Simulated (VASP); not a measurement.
Set up this calculation in VASP 6.6.1, as the native input.

```
Task                   : single point
Functional             : PBE
Potentials or basis    : VASP PAW PBE potentials, release 64 (Te, Mo_sv)
Cutoff                 : 520 eV
k mesh                 : 4 × 8 × 1
Occupations            : fermi-dirac, width 0.05 eV
Spin                   : no spin polarisation
Dipole correction      : no
Further INCAR settings : ALGO = Normal; EDIFF = 1e-07; NBANDS = 35
```

The structure of Te2Mo lies in POSCAR:

```
Te2Mo
1.0
    6.3616090156      0.0000000000      0.0000000000
    0.0000000000      3.4804030600      0.0000000000
   -0.0857412231      0.0000000000     36.1758904685
Te Mo
4 2
Direct
    0.4292511000      0.7500000000      0.5407035800
    0.5707489000      0.2500000000      0.4592964200
    0.9208478700      0.2500000000      0.5565273200
    0.0791521300      0.7500000000      0.4434726800
    0.1813475600      0.2500000000      0.4974653700
    0.8186524400      0.7500000000      0.5025346300
```

The input as run:

INCAR

```
PREC     = Accurate       # precision mode
ENCUT    = 520            # plane-wave cutoff, eV
EDIFF    = 1E-7           # SCF threshold, eV
ISMEAR   = -1             # smearing method
SIGMA    = 0.05           # smearing width, eV
LREAL    = False          # projectors in reciprocal space
LASPH    = True           # aspherical terms in the spheres
NELM     = 80             # most SCF steps
ALGO     = Normal         # electronic algorithm
ISIF     = 2              # what is computed and relaxed
LWAVE    = False          # write WAVECAR
LCHARG   = False          # write CHGCAR
GGA      = PE             # functional
NBANDS   = 35             # bands
```

KPOINTS

```
Automatic mesh
0
Gamma
  4 8 1
```

Potentials or basis: VASP PAW PBE potentials, release 64 (Te, Mo_sv).

The run is started by

```bash
$ cat potpaw_PBE.64/Te/POTCAR potpaw_PBE.64/Mo_sv/POTCAR > POTCAR
$ mpirun -np 1 vasp_std > vasp.out
```

It gave:

```yaml
Largest_force: 0.261 eV/Å
Band_gap_on_the_k_mesh: zero (bands 26 and 27 overlap by 0.17 eV)
```

Caveat: there is no dipole correction, which matters where the two faces differ; spin-orbit coupling is left out, which moves the levels of the heavy elements.

Run time: 7.3 min on 1 thread of Intel(R) Xeon(R) 6975P-C (Granite Rapids) (shared host), peak memory 0.92 GiB.
